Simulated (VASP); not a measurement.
Runs of VASP 6.6.1 on Pd. The structure is that of space group P6/mmm (No. 191), or close to it. The cells are those of the table. This isn't the form of Pd at room conditions, which is fcc.

```tsv
task	spin	cell	k mesh	cutoff (eV)	smearing	gap on the mesh (eV)	pressure (GPa)
single point	off	a = 4.479, b = 4.479, c = 2.659 Å, angles 90.0, 90.0, 120.0°, 3 atoms	9 × 9 × 13	520	fermi-dirac 0.1 eV	none	13.8
single point	off	a = 4.782, b = 4.782, c = 2.839 Å, angles 90.0, 90.0, 120.0°, 3 atoms	9 × 9 × 13	520	fermi-dirac 0.1 eV	none	(a)
relaxation of cell and atoms	off	relaxed from a = 4.365, b = 4.365, c = 2.676 Å, angles 90.0, 90.0, 120.0°, 3 atoms	8 × 8 × 12	600	fermi-dirac 0.1 eV	none	0.0
single point	collinear	a = 4.546, b = 4.546, c = 2.688 Å, angles 90.0, 90.0, 120.0°, 3 atoms	9 × 9 × 13	500	fermi-dirac 0.05 eV	none	6.3
single point	off	a = 4.543, b = 4.543, c = 2.697 Å, angles 90.0, 90.0, 120.0°, 3 atoms	9 × 9 × 13	520	fermi-dirac 0.1 eV	none	6.2
```

Alike in all rows: level BLYP; potentials or basis VASP PAW PBE potentials, release 64 (Pd).

Task: Fill in the values left out.

Result: (a) -10.1.

Caveats: the PAW data sets were made with another functional, which shifts forces and pressure a little; the cell stands under pressure (at least some runs); the cell stands under tension (at least some runs).

A k mesh can miss the band edges, and the runs leave out spin-orbit coupling on Pd.

A gap of «none» marks levels without a gap at the run's occupations.

Wall-clock times with 3 atoms in the input: BLYP single point (4 runs), 2.1 to 2.7 min each; BLYP cell relaxation, 11 min. They ran on one MPI rank of Intel Xeon 8259CL or virtual AMD Turin. Launch command: `mpirun -np 1 vasp_std > vasp.out`. Each time covers all that its run computed. The hosts were shared with other jobs, which can slow a run.
